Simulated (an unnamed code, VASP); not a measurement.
**One calculation of CsAgAs, two programs**

```
Cs Ag As
1.0
     2.24011   -3.87922   -0.00003
    -6.59038   -3.80290    0.00090
    -0.00144   -0.00102  -11.86035
Cs Ag As
4 4 4
Cartesian
  -4.3526 -7.6851 -11.8584
  -2.1755 -3.8402 -11.8618
  -6.5876 -3.8032 -5.9291
  -2.1793 -3.8417 -5.9298
  -4.3560 -5.1025 -8.8983
  -2.1826 -1.2591 -8.8919
  -4.4106 -2.5430 -2.9620
  0.0059 -2.5828 -2.9674
  -4.3540 -5.0963 -2.9574
  -2.1776 -1.2574 -2.9713
  -4.4130 -2.5489 -8.9007
  0.0007 -2.5842 -8.8882
```

Change from the starting cell: cell x2, atoms moved at random (sigma 0.1 Å) and cell strained at random (1.5 %), then relaxed without symmetry.

Alike in both runs: functional PBE; k mesh 4 × 4 × 2; occupations gaussian, width 0.1 eV; no spin polarisation.

The unnamed code relaxed the structure, and its values are those at the end. VASP's run is a single point on that final structure, the one shown.

```csv
,VASP,unnamed code
version,VASP 6.6.1,unnamed code
potentials or method,"VASP PAW PBE potentials, release 64 (Cs_sv, Ag, As)","scalar-relativistic, plane waves, PAW"
plane-wave cutoff (eV),500,420
valence electrons in the cell,100,172
```

|  | VASP | unnamed code | unnamed code less VASP |
| --- | --- | --- | --- |
| gap on the k mesh at the Fermi level (eV) | none | none | - |
| pressure (GPa) | 0.0 | 0.0 | -0.05 |
| rms of the force components (eV/Å) | 0.004 | 0.005 | +0.0002 |

A gap of «none» marks a metal or a gap that the smearing closes. VASP's potentials hold 100 valence electrons a cell and the unnamed code's 172, so a difference there can come from the potentials and not from the codes.

Spin-orbit coupling is off throughout.

Time and hardware:

|  | unnamed code | VASP |
| --- | --- | --- |
| wall time | 238 s | not given |
| run on | 1 thread | 1 core |
| processor | Intel Xeon 6975P-C (Granite Rapids) | Intel Xeon 8259CL |
| launch command | `dft run input.yaml --threads 1 --pin off --max-ram 2048MiB --backend cpu --events-out ev --progress --plain --runs-dir out` | `mpirun -np 1 vasp_std > vasp.out` |

Each run was timed once on a host shared with other jobs, which can slow it. The unnamed code's time covers its whole relaxation, of 6 steps. The unnamed code was a development build. These times show the scale of the cost.
